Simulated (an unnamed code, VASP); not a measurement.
# TiAl3 in VASP and in the unnamed code

File INCAR:

```
PREC     = Accurate       # precision mode
ENCUT    = 520            # plane-wave cutoff, eV
EDIFF    = 1E-7           # SCF threshold, eV
ISMEAR   = -1             # smearing method
SIGMA    = 0.05           # smearing width, eV
LREAL    = F              # projectors in reciprocal space
LASPH    = T              # aspherical terms in the spheres
NELM     = 100            # most SCF steps
ALGO     = Normal         # electronic algorithm
ISIF     = 2              # what is computed and relaxed
LWAVE    = F              # write WAVECAR
LCHARG   = T              # write CHGCAR
GGA      = PS             # functional
LELF     = T              # ELF
LVHAR    = T            
NBANDS   = 18             # bands
```

Contents of KPOINTS:

```
regular mesh
0
Gamma
  10 10 10
```

The input POSCAR:

```
TiAl3
1.0
   -1.9362557970      1.9362557970      4.3369998440
    1.9362557970     -1.9362557970      4.3369998440
    1.9362557970      1.9362557970     -4.3369998440
Ti Al
1 3
Direct
    0.0000000000      0.0000000000      0.0000000000
    0.2500000000      0.7500000000      0.5000000000
    0.7500000000      0.2500000000      0.5000000000
    0.5000000000      0.5000000000      0.0000000000
```

File input.yaml:

```yaml
crystal:
  lattice:
    - [-1.936255797, 1.936255797, 4.336999844]
    - [1.936255797, -1.936255797, 4.336999844]
    - [1.936255797, 1.936255797, -4.336999844]
  atoms:
    - { symbol: Ti, position: [0.0, 0.0, 0.0] }
    - { symbol: Al, position: [0.25, 0.75, 0.5] }
    - { symbol: Al, position: [0.75, 0.25, 0.5] }
    - { symbol: Al, position: [0.5, 0.5, 0.0] }
hamiltonian:
  xc: pbesol
  pseudopotentials: { kind: paw }
kpoints:
  mp_grid: { grid: [10, 10, 10] }
scf:
  occupations: { method: fermi_dirac, width: 0.05 }
output:
  forces: true
  stress: true
  eigenvalues: true
  write_density: true
  write_potential: true
  elf: true
  volumetric_format: npy
```

Alike in both runs: task single point; functional PBEsol; k mesh 10 × 10 × 10; occupations fermi-dirac, width 0.05 eV; no spin polarisation.

|  | VASP | unnamed code |
| --- | --- | --- |
| version | VASP 6.6.1 | unnamed code |
| potentials or method | VASP PAW PBE potentials, release 64 (Ti_sv, Al) | unnamed-code PAW |
| plane-wave cutoff (eV) | 520 | 420 |
| valence electrons in the cell | 21 | 21 |

VASP gave:

- gap on the k mesh at the Fermi level (eV): none
- pressure (GPa): -4.4
- traceless stress, the component that is largest in VASP (GPa): 0.08

Question: Estimate the unnamed code's values.

Answer: gap on the k mesh at the Fermi level (eV): none; pressure (GPa): -4.5; traceless stress, the component that is largest in VASP (GPa): 0.10.

VASP's potentials were made for PBE, not for PBEsol. A gap of «none» marks a metal or a gap that the smearing closes.

How long it took:

- unnamed code: 1.3 s of wall time on 2 threads of an AMD EPYC 9R45 (Zen 5), started by `dft run input.yaml --threads 2 --pin off --max-ram 5632MiB --backend cpu --events-out ev --progress --plain --runs-dir out`.

Each time is that of a single run on a host shared with other jobs, which can slow it. A time includes anything else that the run computed. The unnamed code was a development build. These times show the scale of the cost.
